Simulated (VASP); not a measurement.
# WSeS (v_r2.b) in VASP: single point with PBEsol+D3(BJ)

Aim: the single point of WSeS (v_r2.b) with PBEsol+D3(BJ).

Everything below comes from runs of VASP 6.6.1. Logs are shortened: lines on timing, memory, paths and dates and some standing lists are left out, and cuts for length are marked.

### Step 1. The cell of the first run

The cell holds a slab with vacuum, 3 atoms: a = 3.149 Å, b = 3.149 Å, c = 24.520 Å, α = 90.00°, β = 90.00°, γ = 120.00°.

### Step 2. Single point, PBEsol+D3(BJ)

Input file INCAR:

```
PREC = Accurate
ENCUT = 400
EDIFF = 1E-6
ISMEAR = 0
SIGMA = 0.04
LREAL = False
LASPH = True
NELM = 120
ALGO = Normal
ISIF = 2
LWAVE = False
LCHARG = False
LDIPOL = True
IDIPOL = 3
DIPOL = 0.5 0.5 0.632
GGA = PS
IVDW = 12
NBANDS = 20
GGA_COMPAT = False
NELMDL = -8
```

Input file KPOINTS:

```
Automatic mesh
0
Gamma
  12 12 1
```

Input file POSCAR:

```
WSeS
1.0
    3.1489956712      0.0000000000      0.0000000000
   -1.5744978356      2.7271102477      0.0000000000
    0.0000000000      0.0000000000     24.5200000000
S W Se
1 1 1
Direct
    0.6666666667      0.3333333333      0.5662573455
    0.3333333333      0.6666666667      0.6294245422
    0.6666666667      0.3333333333      0.6997931581
```

Potentials or basis: VASP PAW PBE potentials, release 64 (S, W_sv, Se).

Run with:

```
cat potpaw_PBE.64/S/POTCAR potpaw_PBE.64/W_sv/POTCAR potpaw_PBE.64/Se/POTCAR > POTCAR
mpirun -np 1 vasp_std > vasp.out
```

OUTCAR:

```text
PREC = Accurate
   ENCUT = 400
   EDIFF = 1E-6
   ISMEAR = 0
   LREAL = False
   LASPH = True
   NELM = 120
   ISIF = 2
   GGA = PS
   IVDW = 12
   NELMDL = -8
 IVDW          = 12

 ion  position               nearest neighbor table
   1  0.667  0.333  0.566-   2 2.39   2 2.39   2 2.39
   2  0.333  0.667  0.629-   1 2.39   1 2.39   1 2.39   3 2.51   3 2.51   3 2.51
   3  0.667  0.333  0.700-   2 2.51   2 2.51   2 2.51

  LATTYP: Found a hexagonal cell.
 ALAT       =     3.1489956712
 C/A-ratio  =     7.7866096242

  Lattice vectors:

 A1 = (   3.1489956712,   0.0000000000,   0.0000000000)
 A2 = (  -1.5744978356,   2.7271102477,   0.0000000000)
 A3 = (   0.0000000000,   0.0000000000,  24.5200000000)

Analysis of symmetry for initial positions (statically):
=====================================================================
 Subroutine PRICEL returns:
 Original cell was already a primitive cell.

 Routine SETGRP: Setting up the symmetry group for a
 hexagonal supercell.

 Subroutine GETGRP returns: Found  6 space group operations
 (whereof  6 operations were pure point group operations)
 out of a pool of 24 trial point group operations.

The static configuration has the point symmetry C_3v.

Analysis of symmetry for dynamics (positions and initial velocities):
=====================================================================
 Subroutine PRICEL returns:
 Original cell was already a primitive cell.

 Routine SETGRP: Setting up the symmetry group for a
 hexagonal supercell.

 Subroutine GETGRP returns: Found  6 space group operations
 (whereof  6 operations were pure point group operations)
 out of a pool of 24 trial point group operations.

The dynamic configuration has the point symmetry C_3v.

 Subroutine INISYM returns: Found  6 space group operations
 (whereof  6 operations are pure point group operations),
 and found     1 'primitive' translations

----------------------------------------------------------------------------------------

                                     Primitive cell

  volume of cell :     210.5694

  direct lattice vectors                    reciprocal lattice vectors
     3.148995671  0.000000000  0.000000000     0.317561567  0.183344256  0.000000000
    -1.574497836  2.727110248  0.000000000     0.000000000  0.366688512  0.000000000
     0.000000000  0.000000000 24.520000000     0.000000000  0.000000000  0.040783034

  length of vectors
     3.148995671  3.148995671 24.520000000     0.366688512  0.366688512  0.040783034

[... 83 lines left out ...]
   ISYM   =      2    0-nonsym 1-usesym 2-fastsym
   POTIM  = 0.5000    time-step for ionic-motion
   TEBEG  =    0.0;   TEEND  =   0.0 temperature during run
   PSTRESS=    0.0 pullay stress
   NELECT =      26.0000    total number of electrons
   NUPDOWN=      -1.0000    fix difference up-down
   EMIN   =  10.00;   EMAX   =-10.00  energy-range for DOS
   EFERMI =   0.00;   METHOD = LEGACY
   ISMEAR =     0;   SIGMA  =   0.04  broadening in eV -4-tet -1-fermi 0-gaus
   EFERMI_NEDOS =   21; number of points for ismear=-14 and -15
   IALGO  =     38    algorithm
   IMIX   =      4    mixing-type and parameters
     AMIX     =   0.40;   BMIX     =  1.00
     AMIX_MAG =   1.60;   BMIX_MAG =  1.00
  volume/ion in A,a.u.               =      70.19       473.66
  Fermi-wavevector in a.u.,A,eV,Ry     =   0.815206  1.540517  9.041906  0.664561
  Thomas-Fermi vector in A             =   1.925252
   LORBIT       =      0    0 simple, 1 ext, 2 COOP (PROOUT), +10 PAW based schemes
   GGA     = PS    functional components
   LHFCALC =     F    Hartree Fock is set to
   AEXX    =    0.0000 exact exchange contribution
   IVDW    =    12    specifies the selected vdW correction
   LEPSILON=     F    determine dielectric tensor
   LRPA    =     F    only Hartree local field effects (RPA)
 non-spin polarized calculation
 Gauss-broadening in eV      SIGMA  =   0.04
  energy-cutoff  :      400.00
  volume of cell :      210.57
 maximum number of plane-waves:      3854
 NGX is ok and might be reduce to    24
   NGX = 11   NGY = 11   NGZ = 79

 dipolmoment           0.000000      0.000000      0.000018 electrons x Angstroem

 number of electron      25.9999996 magnetization

 dipolmoment           0.000000      0.000000     -0.032997 electrons x Angstroem

 Free energy of the ion-electron system (eV)
  ---------------------------------------------------
  ext. energy  EPLUGINS =         0.00000000
  ---------------------------------------------------
  free energy    TOTEN  =       -24.17790595 eV

  energy without entropy =      -24.17790595  energy(sigma->0) =      -24.17790595

 E-fermi :  -1.9180     XC(G=0):  -3.3153

 val. band max:       -2.2483495124   @ k =   0.3333   0.3333   0.0000
 cond. band min:      -0.5033297532   @ k =   0.1667   0.1667   0.0000
 fundamental gap:      1.7450197592
 Fermi energy:        -1.9179661506

 k-point     1 :       0.0000    0.0000    0.0000
  band No.  band energies     occupation
      1     -76.0616      2.00000
      2     -40.3841      2.00000
      3     -40.1411      2.00000
      4     -40.1411      2.00000
      5     -17.3680      2.00000
      6     -15.7924      2.00000
[... 426 lines left out ...]
     19       4.8419      0.00000
     20       6.9427      0.00000

------------------------ aborting loop because EDIFF is reached ----------------------------------------

 vacuum level on the upper side and lower side of the slab       (xc-potential included)        -0.355         0.325

 Edisp (eV)   -0.83347

 E8    (eV) :    -0.5721

  FORCE on cell =-STRESS in cart. coord.  units (eV):
  Direction    XX          YY          ZZ          XY          YZ          ZX
  --------------------------------------------------------------------------------------
  -------------------------------------------------------------------------------------
  Total       1.12293     1.12293     0.24312    -0.00000     0.00000     0.00000
  in kB       8.54414     8.54414     1.84984    -0.00000     0.00000     0.00000
  external pressure =        6.31 kB  Pullay stress =        0.00 kB

 VOLUME and BASIS-vectors are now :
 -----------------------------------------------------------------------------
  energy-cutoff  :      400.00
  volume of cell :      210.57
      direct lattice vectors                 reciprocal lattice vectors
     3.148995671  0.000000000  0.000000000     0.317561567  0.183344256  0.000000000
    -1.574497836  2.727110248  0.000000000     0.000000000  0.366688512  0.000000000
     0.000000000  0.000000000 24.520000000     0.000000000  0.000000000  0.040783034

 POSITION                                       TOTAL-FORCE (eV/Angst)
 -----------------------------------------------------------------------------------
      1.57450      0.90904     13.88463         0.000000     -0.000000     -0.091465
     -0.00000      1.81807     15.43349         0.000000      0.000000      0.015113
      1.57450      0.90904     17.15893        -0.000000      0.000000      0.076352
 -----------------------------------------------------------------------------------
    total drift:                                0.000000      0.000000     -0.000175

  FREE ENERGIE OF THE ION-ELECTRON SYSTEM (eV)
  ---------------------------------------------------
  free  energy   TOTEN  =       -25.0113726526 eV

  energy  without entropy=      -25.0113726526  energy(sigma->0) =      -25.01137265

 vacuum level on the upper side and lower side of the slab         2.721         3.428
```

Run time: 59 s. Hardware: 1 thread of AMD EPYC 9R45 (Zen 5), shared host; peak memory 0.29 GiB.

What came out:

* Free energy: -25.0114 eV
* Largest force: 0.091 eV/Å
* Band gap on the k mesh: 1.75 eV, indirect (least direct gap 2.09 eV)
* Dispersion energy per atom: -0.278 eV

Forces in eV/Å, atoms in the order of the input:
```
S    0.000  0.000 -0.091
W    0.000  0.000  0.015
Se   0.000  0.000  0.076
```

Caveat: the PAW data sets were made with another functional, which shifts forces and pressure a little; spin-orbit coupling is left out, which moves the levels of the heavy elements.
